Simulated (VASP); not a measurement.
Write the native input for VASP 6.6.1 that does the following.

```yaml
Task: single point
Functional: PBE
Potentials_or_basis: VASP PAW PBE potentials, release 64 (Fe)
Cutoff: 520 eV
k_mesh: 12 × 10 × 6
Occupations: fermi-dirac, width 0.05 eV
Spin: collinear spin, ferromagnetic start
Starting_moments: "[4.0, 4.0] μB"
Dipole_correction: no
Further_INCAR_settings: ALGO = Normal; EDIFF = 1e-06; NBANDS = 19; ISYM = 0
```

The structure of Fe lies in POSCAR:

```
Fe
1.0
    1.4430000000     -1.4430000000     -1.4430000000
   -2.8860000000      0.0000000000      0.0000000000
    0.0000000000      2.8860000000     -2.8860000000
Fe
2
Direct
    0.0000000000      0.0000000000      0.0000000000
    0.0000000000      0.5000000000      0.5000000000
```

The input as run:

INCAR

```
ALGO     = Normal         # electronic algorithm
EDIFF    = 1E-6           # SCF threshold, eV
ENCUT    = 520            # plane-wave cutoff, eV
GGA      = PE             # functional
ISIF     = 2              # what is computed and relaxed
ISMEAR   = -1             # smearing method
ISPIN    = 2              # spin polarisation
ISYM     = 0            
LASPH    = T              # aspherical terms in the spheres
LCHARG   = T              # write CHGCAR
LELF     = T              # ELF
LMAXMIX  = 4              # l up to which the mixer works
LORBIT   = 11             # projections on sites
LREAL    = F              # projectors in reciprocal space
LVHAR    = T            
LWAVE    = F              # write WAVECAR
MAGMOM   = 4 4            # initial moments
NBANDS   = 19             # bands
NELM     = 150            # most SCF steps
PREC     = Accurate       # precision mode
SIGMA    = 0.05           # smearing width, eV
```

KPOINTS

```
k-points
0
Gamma
  12 10 6
```

Potentials or basis: VASP PAW PBE potentials, release 64 (Fe).

Run with:

```console
$ cat potpaw_PBE.64/Fe/POTCAR > POTCAR
$ mpirun -np 1 vasp_std > vasp.out
```

Results of the run:

```
Pressure                                              : -9.1 GPa
Net moment                                            : 4.58 μB per cell
Site moments                                          : Fe +2.30 μB
Valence electrons inside the program's atomic spheres : Fe 7.16
```

Caveat: the cell stands under tension.

It took 2.8 min on 1 thread of Intel(R) Xeon(R) Platinum 8559C (Emerald Rapids) (shared host), peak memory 0.34 GiB.
